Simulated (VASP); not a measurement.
Here is a VASP 6.6.1 calculation.

The input INCAR:

```
SYSTEM = TaS2
PREC = Accurate
ENCUT = 400
EDIFF = 1E-6
ISMEAR = 0
SIGMA = 0.04
LREAL = .FALSE.
LASPH = .TRUE.
NELM = 120
ALGO = Normal
ISIF = 2
LWAVE = .FALSE.
LCHARG = .FALSE.
LDIPOL = .TRUE.
IDIPOL = 3
DIPOL = 0.5 0.5 0.623
GGA = PS
IVDW = 12
NBANDS = 18
GGA_COMPAT = .FALSE.
NELMDL = -8
```

Contents of KPOINTS:

```
Automatic mesh
0
G
  12 12 1
  0 0 0
```

File POSCAR:

```
TaS2
1.0
    3.2404360809      0.0000000000      0.0000000000
   -1.6202180404      2.8062999654      0.0000000000
    0.0000000000      0.0000000000     24.6800000000
S Ta
2 1
Direct
    0.0000000000      0.0000000000      0.5589471214
    0.0000000000      0.0000000000      0.6863510438
    0.3333333333      0.6666666667      0.6223034962
```

Potentials or basis: VASP PAW PBE potentials, release 64 (S, Ta_pv).

Run with:

```console
$ cat potpaw_PBE.64/S/POTCAR potpaw_PBE.64/Ta_pv/POTCAR > POTCAR
$ mpirun -np 1 vasp_std > vasp.out
```

(1) What does it give for the largest force?

(2) What does it give for the dispersion energy per atom?

Results:

(1) 0.218 eV/Å.

(2) -0.244 eV.

Caveat: the PAW data sets were made with another functional, which shifts forces and pressure a little.

The PBEsol+D3(BJ) single point behind this (3 atoms in its input) took 70 s (wall time) on one MPI rank of AMD EPYC 9R45 (Zen 5). The host was shared, so the time is rough.
